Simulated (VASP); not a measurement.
# Cr (Im-3m) in VASP: a series of runs, part 2 of 2

VASP 6.6.1. Earlier steps stand in the parts before.

**5. Single point, BLYP (volume scaled by 1.08)**

Input file INCAR:

```
PREC     = Accurate       # precision mode
ENCUT    = 520            # plane-wave cutoff, eV
EDIFF    = 1E-7           # SCF threshold, eV
ISMEAR   = -1             # smearing method
SIGMA    = 0.1            # smearing width, eV
LREAL    = False          # projectors in reciprocal space
LASPH    = True           # aspherical terms in the spheres
NELM     = 60             # most SCF steps
ALGO     = Normal         # electronic algorithm
ISIF     = 2              # what is computed and relaxed
LWAVE    = False          # write WAVECAR
LCHARG   = False          # write CHGCAR
GGA      = B5             # functional
ALDAX    = 1.0          
AGGAX    = 1.0          
AGGAC    = 1.0          
ALDAC    = 0.0          
NBANDS   = 12             # bands
```

Input file KPOINTS:

```
Automatic mesh
0
Gamma
  25 25 25
```

Input file POSCAR:

```
Cr
1.0
   -1.4770691377      1.4770691377      1.4770691377
    1.4770691377     -1.4770691377      1.4770691377
    1.4770691377      1.4770691377     -1.4770691377
Cr
1
Direct
    0.0000000000      0.0000000000      0.0000000000
```

Potentials or basis: VASP PAW PBE potentials, release 64 (Cr_pv).

Launch:

```sh
$ cat potpaw_PBE.64/Cr_pv/POTCAR > POTCAR
$ mpirun -np 1 vasp_std > vasp.out
```

OUTCAR:

```text
PREC = Accurate
   ENCUT = 520
   EDIFF = 1E-7
   ISMEAR = -1
   LREAL = False
   LASPH = True
   NELM = 60
   ISIF = 2
   GGA = B5

 ion  position               nearest neighbor table
   1  0.000  0.000  0.000-

  LATTYP: Found a body centered cubic cell.
 ALAT       =     2.9541382754

  Lattice vectors:

 A1 = (  -1.4770691377,   1.4770691377,   1.4770691377)
 A2 = (   1.4770691377,  -1.4770691377,   1.4770691377)
 A3 = (   1.4770691377,   1.4770691377,  -1.4770691377)

Analysis of symmetry for initial positions (statically):
=====================================================================
 Subroutine PRICEL returns:
 Original cell was already a primitive cell.

 Routine SETGRP: Setting up the symmetry group for a
 body centered cubic supercell.

 Subroutine GETGRP returns: Found 48 space group operations
 (whereof 48 operations were pure point group operations)
 out of a pool of 48 trial point group operations.

The static configuration has the point symmetry O_h .

[... 164 lines left out ...]
 k-point     1 :       0.0000    0.0000    0.0000
  band No.  band energies     occupation
      1     -32.7510      2.00000
      2     -32.7510      2.00000
      3     -32.7510      2.00000
      4       2.6995      2.00000
      5       9.1157      1.99945
      6       9.1157      1.99945
      7       9.1157      1.99945
      8      10.9584      0.00007
      9      10.9584      0.00007
     10      16.6885      0.00000
     11      31.6182      0.00000
     12      31.6182      0.00000
[... 331 lines left out ...]
 k-point    24 :       0.4400    0.0400    0.0000
  band No.  band energies     occupation
      1     -33.3899      2.00000
      2     -32.9612      2.00000
      3     -32.7576      2.00000
      4       6.1293      2.00000
      5       7.8387      2.00000
      6      10.5633      0.00378
      7      10.9197      0.00011
      8      11.3741      0.00000
      9      12.4300      0.00000
     10      16.6884      0.00000
     11      18.9949      0.00000
     12      26.4630      0.00000

 [... further k-points ...]

------------------------ aborting loop because EDIFF is reached ----------------------------------------

  FORCE on cell =-STRESS in cart. coord.  units (eV):
  Direction    XX          YY          ZZ          XY          YZ          ZX
  --------------------------------------------------------------------------------------
  -------------------------------------------------------------------------------------
  Total       -1.2340419     -1.2340419     -1.2340419     -0.0000000      0.0000000      0.0000000
  in kB     -153.3832854   -153.3832854   -153.3832854     -0.0000000      0.0000000      0.0000000
  external PRESSURE =    -153.3832854 kB  Pullay stress =       0.0000000 kB

 VOLUME and BASIS-vectors are now :
 -----------------------------------------------------------------------------
  energy-cutoff  :      520.00
  volume of cell :       12.89
      direct lattice vectors                 reciprocal lattice vectors
    -1.477069138  1.477069138  1.477069138     0.000000000  0.338508190  0.338508190
     1.477069138 -1.477069138  1.477069138     0.338508190  0.000000000  0.338508190
     1.477069138  1.477069138 -1.477069138     0.338508190  0.338508190  0.000000000

 POSITION                                       TOTAL-FORCE (eV/Angst)
 -----------------------------------------------------------------------------------
      0.00000      0.00000      0.00000        -0.000000      0.000000     -0.000000
 -----------------------------------------------------------------------------------
    total drift:                                0.000000     -0.000000      0.000000

  FREE ENERGIE OF THE ION-ELECTRON SYSTEM (eV)
  ---------------------------------------------------
  free  energy   TOTEN  =        -8.2821011982 eV

  energy  without entropy=       -8.2527570442  energy(sigma->0) =       -8.26742912
```

OSZICAR:

```text
N       E                     dE             d eps       ncg     rms          rms(c)
DAV:   1     0.830583325402E+02    0.83058E+02   -0.71526E+03 10980   0.117E+03
DAV:   2    -0.852041641460E+01   -0.91579E+02   -0.88176E+02 11108   0.294E+02
DAV:   3    -0.982029088061E+01   -0.12999E+01   -0.12914E+01 12292   0.422E+01
DAV:   4    -0.982757045941E+01   -0.72796E-02   -0.72794E-02 11692   0.318E+00
DAV:   5    -0.982766366199E+01   -0.93203E-04   -0.93202E-04 12072   0.332E-01    0.108E+01
DAV:   6    -0.831448058954E+01    0.15132E+01   -0.49021E+00 11456   0.354E+01    0.219E+00
DAV:   7    -0.828872716950E+01    0.25753E-01   -0.12715E-01 11188   0.560E+00    0.106E+00
DAV:   8    -0.828247806041E+01    0.62491E-02   -0.68411E-03 11684   0.118E+00    0.187E-01
DAV:   9    -0.828209212038E+01    0.38594E-03   -0.12647E-03 11084   0.568E-01    0.328E-02
DAV:  10    -0.828210271787E+01   -0.10597E-04   -0.51542E-05 11344   0.651E-02    0.570E-03
DAV:  11    -0.828210051538E+01    0.22025E-05   -0.10224E-06 12008   0.150E-02    0.118E-03
DAV:  12    -0.828210111596E+01   -0.60059E-06   -0.56019E-08  7420   0.229E-03    0.192E-04
DAV:  13    -0.828210122287E+01   -0.10690E-06   -0.39630E-09  5648   0.811E-04    0.360E-05
DAV:  14    -0.828210119818E+01    0.24685E-07   -0.23161E-10  5572   0.204E-04
   1 F= -.82821012E+01 E0= -.82674291E+01  d E =-.293442E-01
```

stdout:

```text
POSCAR found type information on POSCAR Cr
 POSCAR found :  1 types and       1 ions
 scaLAPACK will be used
 -----------------------------------------------------------------------------
|                                                                             |
|                                                                             |
|     You enforced a specific xc type in the INCAR file but a different       |
|     I HOPE YOU KNOW WHAT YOU ARE DOING!                                     |
|                                                                             |
 -----------------------------------------------------------------------------

 LDA part: xc-table for (Slater(with rela. corr.)+VWN5), standard interpolation
 POSCAR, INCAR and KPOINTS ok, starting setup
 FFT: planning ... GRIDC
 FFT: planning ... GRID_SOFT
 FFT: planning ... GRID
 WAVECAR not read
 entering main loop
```

It took 26 s on 1 thread of Intel Xeon 6975P-C (Granite Rapids), shared host; peak memory 0.18 GiB.

What came out:

| Item | Value |
| --- | --- |
| Free energy | -8.2821 eV |
| Pressure | -15.3 GPa |
| Band gap on the k mesh | zero (band 6 reaches 11.95 eV, above the bottom of band 7 at 9.12 eV) |

Caveat: the PAW data sets were made with another functional, which shifts forces and pressure a little; the run has no spin polarisation. Spin polarisation is off, so any magnetic state and its effect on volume and gap are missing.

**6. Summary**

| cell | gap on the mesh (eV) | pressure (GPa) |
| --- | --- | --- |
| a = 2.460 Å, angles 109.5°, 1 atom | none | 10.3 |
| a = 2.494 Å, angles 109.5°, 1 atom | none | -0.1 |
| a = 2.526 Å, angles 109.5°, 1 atom | none | -8.5 |
| a = 2.558 Å, angles 109.5°, 1 atom | none | -15.3 |

Alike in all rows: task single point; level BLYP; potentials or basis VASP PAW PBE potentials, release 64 (Cr_pv); no spin polarisation; k mesh 25 × 25 × 25; cutoff (eV) 520; smearing fermi-dirac 0.1 eV.

Caveats: the PAW data sets were made with another functional, which shifts forces and pressure a little; the run has no spin polarisation.

Total energies depend on the potentials used, so only differences within one code and one set of settings carry meaning.
